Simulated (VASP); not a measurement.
The system is B6As.

```xyz
14
Lattice="3.0684 1.7716 3.9649 -3.0684 1.7716 3.9649 0.0000 -3.5431 3.9649" Properties=species:S:1:pos:R:3 pbc="T T T"
B     0.0000   -1.0969    1.4094
B    -0.9499    0.5485    1.4094
B     1.6857   -0.9732    7.5976
B     0.0000    1.9465    7.5976
B    -1.6857   -0.9732    7.5976
B     1.6857    0.9732    4.2972
B    -1.6857    0.9732    4.2972
B     0.0000   -1.9465    4.2972
B     0.9499   -0.5485   10.4854
B     0.0000    1.0969   10.4854
B    -0.9499   -0.5485   10.4854
B     0.9499    0.5485    1.4094
As    0.0000    0.0000    7.1435
As    0.0000    0.0000    4.7514
```

```yaml
Program: VASP 6.6.1
Task: relaxation of cell and atoms
Functional: LDA
Potentials_or_basis: VASP PAW LDA potentials, release 64 (B, As)
Cutoff: 600 eV
k_mesh: 6 × 6 × 6
Occupations: gaussian, width 0.02 eV
Spin: no spin polarisation
```

At the start: pressure -5.7 GPa; volume 9.24 Å³/atom.

**Question.** How do energy, volume and symmetry change on relaxing?

**Answer.** Over 9 steps the energy falls by 4.8 meV/atom and the volume is 8.98 Å³/atom (-2.8 %); space group R-3m (No. 166, to 0.1 Å) before and after.

The path:
```csv
step,energy change (eV),largest force (eV/Å),pressure (GPa),volume (Å³)
1,0.0000,0.1876,-5.65,129.32
2,-0.0147,0.4029,4.76,123.32
3,-0.0638,0.1233,-0.32,126.07
4,-0.0665,0.0825,0.11,125.58
5,-0.0669,0.0273,-0.01,125.71
6,-0.0674,0.0201,0.03,125.67
7,-0.0674,0.0278,0.06,125.64
8,-0.0675,0.0089,-0.03,125.68
9,-0.0675,0.0047,-0.01,125.67
```

Final structure:
```xyz
14
Lattice="3.0429 1.7568 3.9181 -3.0429 1.7568 3.9181 0.0000 -3.5136 3.9181" Properties=species:S:1:pos:R:3 pbc="T T T"
B     0.0000   -1.0845    1.3939
B    -0.9392    0.5423    1.3939
B     1.6732   -0.9660    7.5084
B     0.0000    1.9321    7.5084
B    -1.6732   -0.9660    7.5084
B     1.6732    0.9660    4.2460
B    -1.6732    0.9660    4.2460
B     0.0000   -1.9321    4.2460
B     0.9392   -0.5423   10.3605
B     0.0000    1.0845   10.3605
B    -0.9392   -0.5423   10.3605
B     0.9392    0.5423    1.3939
As    0.0000    0.0000    7.0650
As    0.0000    0.0000    4.6894
```

Timing: the LDA cell relaxation behind this (14 atoms in its input) took 12 min of wall time on one MPI rank of Intel Xeon Platinum 8488C (Sapphire Rapids). The command was `mpirun -np 1 vasp_std > vasp.out`. The host was shared, so the time is rough.
